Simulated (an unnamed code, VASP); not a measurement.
SnO2 in VASP and in the unnamed code

The input INCAR:

```
  PREC = Accurate
  ENCUT = 520
  EDIFF = 1E-6
  ISMEAR = 0
  SIGMA = 0.1
  LREAL = False
  LASPH = True
  NELM = 120
  ALGO = Normal
  ISIF = 2
  LWAVE = False
  LCHARG = False
  LDIPOL = True
  IDIPOL = 3
  DIPOL = 0.5 0.5 0.500
  GGA = PE
  NBANDS = 20
  GGA_COMPAT = False
  NELMDL = -8
```

File KPOINTS:

```
regular mesh
0
Gamma
  6 6 1
```

POSCAR

```
SnO2
1.0
    2.6881650000      0.0000000000      0.0000000000
   -1.3440820000      2.3280190000      0.0000000000
    0.0000000000      0.0000000000     18.0000000000
Sn O
1 2
Direct
    0.3333333300      0.6666666700      0.5000000000
    0.6666666700      0.3333333300      0.5615137900
    0.0000000000      0.0000000000      0.4384862100
```

Input for the unnamed code:

```yaml
crystal:
  lattice:
    - [2.688165, 0.0, 0.0]
    - [-1.344082, 2.328019, 0.0]
    - [0.0, 0.0, 18.0]
  atoms:
    - { symbol: Sn, position: [0.33333333, 0.66666667, 0.5] }
    - { symbol: O, position: [0.66666667, 0.33333333, 0.56151379] }
    - { symbol: O, position: [0.0, 0.0, 0.43848621] }
  periodic: [true, true, false]
basis:
  ecutwfc: 420
kpoints:
  mp_grid: { grid: [6, 6, 1] }
hamiltonian:
  xc: pbe
scf:
  occupations: { method: gaussian, width: 0.1 }
output:
  forces: true
  stress: true
  eigenvalues: true
```

Alike in both runs: task single point; functional PBE; k mesh 6 × 6 × 1; occupations gaussian, width 0.1 eV; no spin polarisation.

|  | VASP | unnamed code |
| --- | --- | --- |
| version | VASP 6.6.1 | unnamed code |
| potentials or method | VASP PAW PBE potentials, release 64 (Sn_d, O), cutoff 520 eV | scalar-relativistic, plane waves, PAW |
| valence electrons in the cell | 26 | 26 |

VASP gave:

| Property | Result |
| --- | --- |
| gap on the k mesh at the Fermi level (eV) | 5.13 |
| least direct gap on the mesh (eV) | 5.13 |
| rms of the force components (eV/Å) | 2.261 |

Problem. Which values does the unnamed code return?

Solution. gap on the k mesh at the Fermi level (eV): 5.14; least direct gap on the mesh (eV): 5.14; rms of the force components (eV/Å): 2.204.

Atom by atom the forces differ by 0.058 eV/Å (rms over components). The unnamed code's warnings: slab cell height set.

The k mesh is coarse, so the values compare programs but aren't converged.

Run times:

|  | VASP | unnamed code |
| --- | --- | --- |
| wall time | not given | 0.97 s |
| run on | 1 core | 4 threads |
| processor | AMD EPYC 7R43 (Zen 3) | Intel Xeon Platinum 8259CL (Skylake/Cascade Lake) |
| launch command | `mpirun -np 1 vasp_std > vasp.out` | `dft run input.yaml --threads 4 --pin off --max-ram 11264MiB --backend cpu --events-out ev --progress --plain --runs-dir out` |

Each time is that of a single run on a shared host, so it is rough. A run may also have computed things that aren't shown. The unnamed code was a development build.
